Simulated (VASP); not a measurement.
Wanted: the native input for a VASP 6.6.1 run.

| Item | Value |
| --- | --- |
| Task | single point |
| Functional | PBEsol |
| Potentials or basis | VASP PAW PBE potentials, release 64 (Pa, Rh_pv, Ge_d) |
| Cutoff | 520 eV |
| k mesh | 8 × 8 × 10 |
| Occupations | gaussian, width 0.05 eV |
| Spin | collinear spin |
| Starting moments | [0.05, 0.0, 0.0] μB |
| Dipole correction | no |
| Further INCAR settings | ALGO = Normal; EDIFF = 1e-06; NBANDS = 32 |

The structure of PaGeRh lies in POSCAR:

```
PaGeRh
1.0
    4.3539231803      0.0000000000      0.0000000000
   -2.1769615902      3.7706080803      0.0000000000
    0.0000000000      0.0000000000      3.3690165607
Pa Rh Ge
1 1 1
Direct
    0.0000000000      0.0000000000      0.0000000000
    0.6666666667      0.3333333333      0.5000000000
    0.3333333333      0.6666666667      0.5000000000
```

The input as run:

INCAR

```
SYSTEM = PaGeRh
PREC     = Accurate       ! precision mode
ENCUT    = 520            ! plane-wave cutoff, eV
EDIFF    = 1E-6           ! SCF threshold, eV
ISMEAR   = 0              ! smearing method
SIGMA    = 0.05           ! smearing width, eV
LREAL    = .False.        ! projectors in reciprocal space
LASPH    = .True.         ! aspherical terms in the spheres
NELM     = 150            ! most SCF steps
ALGO     = Normal         ! electronic algorithm
ISIF     = 2              ! what is computed and relaxed
LWAVE    = .False.        ! write WAVECAR
LCHARG   = .False.        ! write CHGCAR
ISPIN    = 2              ! spin polarisation
MAGMOM   = 0.05 0 0       ! initial moments
LORBIT   = 11             ! projections on sites
LMAXMIX  = 6              ! l up to which the mixer works
GGA      = PS             ! functional
NBANDS   = 32             ! bands
```

KPOINTS

```
Automatic mesh
0
Gamma
  8 8 10
  0 0 0
```

Potentials or basis: VASP PAW PBE potentials, release 64 (Pa, Rh_pv, Ge_d).

The run is started by

```bash
$ cat potpaw_PBE.64/Pa/POTCAR potpaw_PBE.64/Rh_pv/POTCAR potpaw_PBE.64/Ge_d/POTCAR > POTCAR
$ mpirun -np 1 vasp_std > vasp.out
```

Results of the run:

| Quantity | Value |
| --- | --- |
| Pressure | 0.0 GPa |
| Band gap on the k mesh | zero (filled and empty bands overlap) |
| Net moment | 0.00 μB per cell |
| Valence electrons inside the program's atomic spheres | Pa 10.74; Rh 13.95; Ge 12.52 |

Caveat: the PAW data sets were made with another functional, which shifts forces and pressure a little; spin-orbit coupling is left out, which moves the levels of the heavy elements.

Run time: 120 s on 1 thread of Intel(R) Xeon(R) 6975P-C (Granite Rapids) (shared host), peak memory 0.34 GiB.
